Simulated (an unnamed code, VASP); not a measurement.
One calculation of Na3Cl, two programs

```
Cl Na
1.0
     3.43930    0.00000    0.00000
     0.00000    3.43930    0.00000
     0.00000    0.00000    9.35875
Cl Na
1 3
Cartesian
  0.0000 0.0000 0.0000
  1.7196 1.7196 1.6315
  1.7196 1.7196 7.7272
  0.0000 0.0000 4.6794
```

Change from the starting cell: volume scaled by 0.96.

Alike in both runs: task single point; functional PBEsol; k mesh 8 × 8 × 3; occupations fermi-dirac, width 0.05 eV; no spin polarisation.

|  | VASP | unnamed code |
| --- | --- | --- |
| version | VASP 6.6.1 | unnamed code |
| potentials or method | VASP PAW PBE potentials, release 64 (Cl, Na_pv), cutoff 520 eV | all-electron LAPW, scalar-relativistic |

|  | VASP | unnamed code | unnamed code less VASP |
| --- | --- | --- | --- |
| gap on the k mesh at the Fermi level (eV) | none | none | - |
| pressure (GPa) | 0.8 | 0.8 | 0.00 |
| traceless stress, the component that is largest in VASP (GPa) | -0.08 | -0.07 | +0.003 |
| rms of the force components (eV/Å) | 0.053 | 0.051 | -0.0022 |

VASP's potentials were made for PBE, not for PBEsol. Atom by atom the forces differ by 0.002 eV/Å (rms over components). A gap of «none» marks a metal or a gap that the smearing closes. The unnamed code ran all-electron here, and VASP with PAW potentials.

Cost of the runs:

|  | VASP | unnamed code |
| --- | --- | --- |
| wall time | not given | 5.4 s |
| run on | 1 core | 2 threads |
| processor | Intel Xeon 8259CL | Arm Neoverse V2 |
| launch command | `mpirun -np 1 vasp_std > vasp.out` | `dft run input.yaml --threads 2 --pin off --max-ram 8192MiB --backend cpu --events-out ev --progress --plain --runs-dir out` |

Each time is that of a single run on a shared host, so it is rough. A time includes anything else that the run computed. The unnamed code was a development build.
